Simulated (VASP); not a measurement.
**Si15GeC15 (a cell with a defect): single point with PBE**

Si15GeC15 (a cell with a defect):

```
Si Ge C
1.0
     6.18792    0.00000    0.00000
    -3.09396    5.35890    0.00000
     0.00000    0.00000   10.12878
Si Ge C
15 1 15
Direct
  0.33382 0.17000 0.93153
  0.97662 0.97509 0.69767
  0.00285 0.00435 0.18270
  0.33421 0.66652 0.93642
  0.16388 0.82770 0.42738
  0.00388 0.50023 0.69690
  0.00597 0.49653 0.18551
  0.83485 0.16834 0.93721
  0.67270 0.32481 0.42512
  0.50426 0.99984 0.68402
  0.49806 0.00047 0.18088
  0.84105 0.66332 0.95092
  0.64879 0.85026 0.42690
  0.53636 0.53361 0.69595
  0.49959 0.49928 0.18266
  0.18149 0.32153 0.43268
  0.33481 0.17431 0.73177
  0.17170 0.33354 0.23848
  0.00206 0.00264 0.99834
  0.33695 0.66864 0.74745
  0.16434 0.83169 0.24253
  0.98591 0.51064 0.50239
  0.00722 0.49507 0.00446
  0.83459 0.16841 0.74899
  0.66973 0.33324 0.24146
  0.48492 0.00959 0.49316
  0.49820 0.00202 0.99342
  0.85224 0.65852 0.77727
  0.66649 0.83541 0.24162
  0.75067 0.76574 0.57162
  0.50179 0.50076 0.99828
```

| Property | Result |
| --- | --- |
| Program | VASP 6.6.1 |
| Task | single point |
| Functional | PBE |
| Potentials or basis | VASP PAW PBE potentials, release 64 (Si, Ge_d, C) |
| Cutoff | 520 eV |
| k mesh | 1 × 1 × 1 |
| Occupations | fermi-dirac, width 0.01 eV |
| Spin | no spin polarisation |
| Dipole correction | no |
| Further INCAR settings | LREAL = Auto; ALGO = Normal; EDIFF = 1e-06; NBANDS = 88 |

```
Pressure               : 6.5 GPa
Largest force          : 0.141 eV/Å
Band gap on the k mesh : 1.17 eV
```

Forces on the atoms (eV/Å):
```
Si   0.002 -0.002  0.009
Si  -0.002 -0.012 -0.006
Si   0.004  0.002  0.004
Si  -0.004  0.005  0.005
Si   0.098  0.021 -0.028
Si   0.002  0.000  0.012
Si  -0.004 -0.005  0.004
Si   0.002  0.002  0.005
Si  -0.038  0.063  0.038
Si   0.005  0.004 -0.001
Si   0.002  0.013  0.009
Si   0.003  0.000 -0.001
Si  -0.044 -0.067 -0.008
Si  -0.008  0.000  0.019
Si  -0.001  0.006  0.000
Ge   0.034  0.042 -0.017
C   -0.001 -0.004 -0.009
C   -0.022 -0.022  0.013
C    0.001 -0.021  0.006
C   -0.007 -0.004  0.007
C    0.013  0.008 -0.026
C   -0.008  0.017  0.017
C    0.001  0.008 -0.001
C    0.019 -0.007 -0.026
C   -0.011  0.030 -0.004
C    0.008  0.030  0.015
C    0.009  0.010 -0.003
C    0.012 -0.004 -0.007
C    0.006  0.003 -0.016
C   -0.066 -0.124 -0.012
C   -0.007  0.009  0.002
```

Stress tensor (GPa, compression positive):
```
 6.57 -2.12  0.58
-2.12  5.14  0.02
 0.58  0.02  7.67
```

Levels at points of the mesh, in eV from the valence-band top:
```
           k point  band 65  band 66  band 67  band 68  band 69  band 70
(0.00, 0.00, 0.00)    -0.71    -0.59     0.00     1.17     1.50     1.57
```

Wall time 2 min on 1 thread of Intel Xeon 8481C (shared host), peak memory 0.4 GiB.

Caveat: the k points lie up to 1.17 Å⁻¹ apart, too coarse for converged energies, forces and pressures.
